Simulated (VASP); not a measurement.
Input of a VASP 6.6.1 run:

The input INCAR:

```
SYSTEM = K2AlS5
PREC = Accurate
ENCUT = 500
EDIFF = 1E-6
ISMEAR = 0
SIGMA = 0.0229
LREAL = .FALSE.
LASPH = .TRUE.
NELM = 120
ALGO = Normal
ISIF = 2
LWAVE = .FALSE.
LCHARG = .TRUE.
GGA = PE
LELF = .TRUE.
LVHAR = .TRUE.
NBANDS = 36
GGA_COMPAT = .FALSE.
```

The input KPOINTS:

```
Automatic mesh
0
Gamma
  3 3 5
  0.5 0.5 0.5
```

The input POSCAR:

```
K2AlS5
1.0
    6.6126000000      0.0000000000      0.0000000000
    0.0000000000      6.6126000000      0.0000000000
    0.0000000000      0.0000000000      4.1005880000
K Al S
2 1 5
Direct
    0.0000000000      0.5000000000      0.5000000000
    0.5000000000      0.0000000000      0.5000000000
    0.0000000000      0.0000000000      0.0000000000
    0.0000000000      0.0000000000      0.5000000000
    0.2190000000      0.2190000000      0.0000000000
    0.7810000000      0.2190000000      0.0000000000
    0.7810000000      0.7810000000      0.0000000000
    0.2190000000      0.7810000000      0.0000000000
```

Potentials or basis: VASP PAW PBE potentials, release 64 (K_sv, Al, S).

Run with:

```bash
$ cat potpaw_PBE.64/K_sv/POTCAR potpaw_PBE.64/Al/POTCAR potpaw_PBE.64/S/POTCAR > POTCAR
$ mpirun -np 1 vasp_std > vasp.out
```

Problem. What does it give for the largest force?

Solution. 4.112 eV/Å.

Problem. What does it give for the pressure?

Solution. 19.9 GPa.

Problem. Predict the band gap on the k mesh.

Solution. Zero (an odd number of electrons rules out a gap without spin polarisation).

Stress tensor (GPa, compression positive):
```
18.73  0.00  0.00
 0.00 18.73  0.00
 0.00  0.00 22.21
```

Caveat: the cell stands under pressure; an odd number of electrons without spin polarisation forces a metal; a magnetic or distorted state may lie lower.

Time and hardware: the PBE single point behind this (8 atoms in its input) took 1.9 min of wall time on one MPI rank of Intel Xeon 8259CL. The host was shared with other jobs.
